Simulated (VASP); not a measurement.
A run of VASP 6.6.1:

Contents of INCAR:

```
SYSTEM = CdF2
  PREC = Accurate
  ENCUT = 520
  EDIFF = 1E-6
  ISMEAR = 0
  SIGMA = 0.01
  LREAL = .False.
  LASPH = .True.
  NELM = 120
  ALGO = Normal
  ISIF = 2
  LWAVE = .False.
  LCHARG = .False.
  LDIPOL = .True.
  IDIPOL = 3
  DIPOL = 0.5 0.5 0.319
  GGA = PE
  NBANDS = 24
  GGA_COMPAT = .False.
  NELMDL = -8
```

Contents of KPOINTS:

```
Automatic mesh
0
Gamma
  12 12 1
  0 0 0
```

Contents of POSCAR:

```
CdF2
1.0
    3.5041968563      0.0000000000      0.0000000000
   -1.7520984281      3.0347234974      0.0000000000
    0.0000000000      0.0000000000     28.2548392816
Cd F
1 2
Direct
    0.0000000000      0.0000000000      0.3185295061
    0.3333333333      0.6666666667      0.3531644686
    0.6666666667      0.3333333333      0.2838945435
```

Potentials or basis: VASP PAW PBE potentials, release 64 (Cd_sv_GW, F).

Run with:

```sh
$ cat potpaw_PBE.64/Cd_sv_GW/POTCAR potpaw_PBE.64/F/POTCAR > POTCAR
$ mpirun -np 1 vasp_std > vasp.out
```

Hardware: 1 thread of Intel(R) Xeon(R) Platinum 8259CL CPU @ 2.50GHz (Skylake/Cascade Lake) (shared host).

**Question.** Estimate the wall time of this run.

**Answer.** Wall time 3.9 min on 1 thread of Intel(R) Xeon(R) Platinum 8259CL CPU @ 2.50GHz (Skylake/Cascade Lake) (shared host), peak memory 0.5 GiB. Counts: scf iterations 22, k points 19.
